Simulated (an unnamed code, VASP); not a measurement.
## Bi: VASP beside the unnamed code

The input POSCAR:

```
Bi
1.0
    4.7320060000      0.0000000000      0.0000000000
    0.0000000000      4.6108100000      0.0000000000
   -0.0992390000      0.0000000000      6.5006720000
Bi
4
Direct
    0.8402530000      0.2500000000      0.2406020000
    0.7160080000      0.2500000000      0.7378940000
    0.2839920000      0.7500000000      0.2621060000
    0.1597470000      0.7500000000      0.7593980000
```

File INCAR.step1:

```
  PREC = Accurate
  ENCUT = 550
  ISMEAR = 0
  SIGMA = 0.1
  LREAL = False
  LASPH = True
  NELM = 120
  NBANDS = 38
  GGA = PE
  ALGO = Normal
  EDIFF = 1E-5
  LWAVE = True
  LCHARG = False
  GGA_COMPAT = False
```

INCAR.step2

```
  PREC = Accurate
  ENCUT = 550
  EDIFF = 1E-6
  ISMEAR = 0
  SIGMA = 0.1
  LREAL = False
  LASPH = True
  NELM = 120
  ALGO = Normal
  ISIF = 2
  LWAVE = False
  LCHARG = False
  METAGGA = R2SCAN
  LMIXTAU = True
  NBANDS = 38
  ISTART = 1
  GGA_COMPAT = False
```

Contents of KPOINTS:

```
Automatic mesh
0
Gamma
  4 4 4
```

Input for the unnamed code:

```yaml
crystal:
  lattice:
    - [4.732006, 0.0, 0.0]
    - [0.0, 4.61081, 0.0]
    - [-0.099239, 0.0, 6.500672]
  atoms:
    - { symbol: Bi, position: [0.840253, 0.25, 0.240602] }
    - { symbol: Bi, position: [0.716008, 0.25, 0.737894] }
    - { symbol: Bi, position: [0.283992, 0.75, 0.262106] }
    - { symbol: Bi, position: [0.159747, 0.75, 0.759398] }
basis:
  ecutwfc: 500
kpoints:
  mp_grid: { grid: [4, 4, 4] }
hamiltonian:
  xc: r2scan
scf:
  occupations: { method: gaussian, width: 0.1 }
output:
  forces: true
  stress: true
  eigenvalues: true
```

Alike in both runs: task single point; functional r2SCAN; k mesh 4 × 4 × 4; occupations gaussian, width 0.1 eV; no spin polarisation.

|  | VASP | unnamed code |
| --- | --- | --- |
| version | VASP 6.6.1 | unnamed code |
| potentials or method | VASP PAW PBE potentials, release 64 (Bi_d) | scalar-relativistic, plane waves, PAW |
| plane-wave cutoff (eV) | 550 | 500 |
| valence electrons in the cell | 60 | 60 |

The unnamed code gave:

| Item | Value |
| --- | --- |
| gap on the k mesh at the Fermi level (eV) | none |
| pressure (GPa) | -0.6 |
| traceless stress, the component that is largest in VASP (GPa) | -0.14 |
| rms of the force components (eV/Å) | 0.147 |

Problem. Estimate VASP's values.

Solution. gap on the k mesh at the Fermi level (eV): none; pressure (GPa): -0.7; traceless stress, the component that is largest in VASP (GPa): -0.13; rms of the force components (eV/Å): 0.144.

VASP's potentials were made for PBE, not for r2SCAN. Atom by atom the forces differ by 0.002 eV/Å (rms over components). A gap of «none» marks a metal or a gap that the smearing closes.

Spin-orbit coupling is off throughout.
